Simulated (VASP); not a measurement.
A run of VASP 6.6.1 is set up as follows.

INCAR

```
  PREC = Accurate
  ENCUT = 600
  EDIFF = 1E-6
  ISMEAR = 0
  SIGMA = 0.1
  LREAL = F
  LASPH = T
  NELM = 120
  ALGO = Normal
  ISIF = 2
  LWAVE = F
  LCHARG = F
  GGA = PE
  NBANDS = 26
  GGA_COMPAT = F
```

The input KPOINTS:

```
Automatic mesh
0
Gamma
  4 4 4
```

File POSCAR:

```
MgPt3N
1.0
    4.1983693474      0.0000000000      0.0000000000
    0.0000000000      4.1983693474      0.0000000000
    0.0000000000      0.0000000000      4.1983693474
Mg Pt N
1 3 1
Direct
    0.0000000000      0.0000000000      0.0000000000
    0.0000000000      0.5000000000      0.5000000000
    0.5000000000      0.5000000000      0.0000000000
    0.5000000000      0.0000000000      0.5000000000
    0.5000000000      0.5000000000      0.5000000000
```

Potentials or basis: VASP PAW PBE potentials, release 64 (Mg, Pt, N).

Command:

```sh
$ cat potpaw_PBE.64/Mg/POTCAR potpaw_PBE.64/Pt/POTCAR potpaw_PBE.64/N/POTCAR > POTCAR
$ mpirun -np 1 vasp_std > vasp.out
```

(1) Predict the pressure.

(2) What does it give for the band gap on the k mesh?

Results:

(1) -0.1 GPa.

(2) zero (an odd number of electrons rules out a gap without spin polarisation).

Caveat: the k points lie up to 0.37 Å⁻¹ apart, too coarse for converged energies and pressures of a metal; spin-orbit coupling is left out, which moves the levels of the heavy elements.

Timing: the PBE single point behind this (5 atoms in its input) took 20 s on one MPI rank of Intel Xeon (Emerald Rapids). The host was shared with other jobs, which can slow a run.
